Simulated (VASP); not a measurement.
GdIrF: single point with PBE

The system is GdIrF.

```xyz
6
Lattice="4.1800 0.0000 0.0000 0.0000 4.1800 0.0000 0.0000 0.0000 6.8743" Properties=species:S:1:pos:R:3 pbc="T T T"
Gd    0.0000    2.0900    2.2695
Gd    2.0900    0.0000    4.6048
Ir    0.0000    2.0900    5.5157
Ir    2.0900    0.0000    1.3586
F     0.0000    0.0000    0.0000
F     2.0900    2.0900    0.0000
```

The cell was generated, and may not be a known phase.

| Quantity | Value |
| --- | --- |
| Program | VASP 6.6.1 |
| Task | single point |
| Functional | PBE |
| Potentials or basis | VASP PAW PBE potentials, release 64 (Gd, Ir, F) |
| Cutoff | 520 eV |
| k mesh | 4 × 4 × 4 |
| Occupations | gaussian, width 0.1 eV |
| Spin | collinear spin, ferromagnetic start |
| Starting moments | [7.0, 7.0, 1.0, 1.0, 0.0, 0.0] μB |
| Dipole correction | no |
| Further INCAR settings | ALGO = Normal; EDIFF = 1e-06; NBANDS = 47 |

The pressure is -9.6 GPa, the largest force is 2.805 eV/Å and the band gap on the k mesh is zero (filled and empty bands overlap). The net moment is 16.04 μB per cell. The site moments are Gd +6.75; Ir +0.87; F +0.09 μB. The valence electrons inside the program's atomic spheres are Gd 15.13; Ir 7.83; F 6.01.

Forces on the atoms (eV/Å):
```
Gd   0.000  0.000 -0.170
Gd   0.000  0.000  0.170
Ir   0.000  0.000 -2.805
Ir   0.000  0.000  2.805
F    0.000  0.000  0.000
F    0.000  0.000  0.000
```

Stress tensor (GPa, compression positive):
```
 -8.77   0.00   0.00
  0.00  -8.77   0.00
  0.00   0.00 -11.36
```

Levels at points of the mesh, in eV from the Fermi level:
Spin up:
```csv
k point,band 40,band 41,band 42,band 43,band 44,band 45
"(0.00, 0.00, 0.00)",-0.30,-0.23,-0.23,1.73,2.15,2.85
"(0.50, 0.00, 0.00)",-0.80,-0.09,-0.09,1.84,1.84,2.80
"(0.50, 0.50, 0.00)",-0.78,-0.45,-0.45,1.70,1.70,2.91
"(0.00, 0.00, 0.50)",-0.51,-0.14,-0.14,1.20,2.15,2.78
"(0.50, 0.00, 0.50)",-0.71,-0.18,-0.18,1.15,1.15,2.88
"(0.50, 0.50, 0.50)",-0.83,-0.46,-0.46,1.57,1.57,2.27
```
Spin down:
```tsv
k point	band 24	band 25	band 26	band 27	band 28	band 29
(0.00, 0.00, 0.00)	-0.05	-0.05	0.10	0.10	0.16	1.02
(0.50, 0.00, 0.00)	-0.36	-0.35	-0.35	0.37	0.37	1.14
(0.50, 0.50, 0.00)	-0.64	-0.40	-0.40	0.59	0.59	1.17
(0.00, 0.00, 0.50)	-0.31	-0.14	-0.14	0.11	0.11	1.07
(0.50, 0.00, 0.50)	-0.28	-0.26	-0.26	0.22	0.22	1.09
(0.50, 0.50, 0.50)	-0.59	-0.50	-0.50	0.59	0.59	1.17
```

It took 12 min on 1 thread of AMD EPYC (Zen 3), with other jobs on the host, peak memory 0.35 GiB.

Caveat: the k points lie up to 0.38 Å⁻¹ apart; spin-orbit coupling is left out, which moves the levels of the heavy elements; semilocal functionals describe open f shells poorly, which spoils levels, moments and volumes; forces of over 1 eV/Å act on the atoms, so gaps and moduli don't describe the material at rest. The state reached can hang on the start; a lower one may exist.
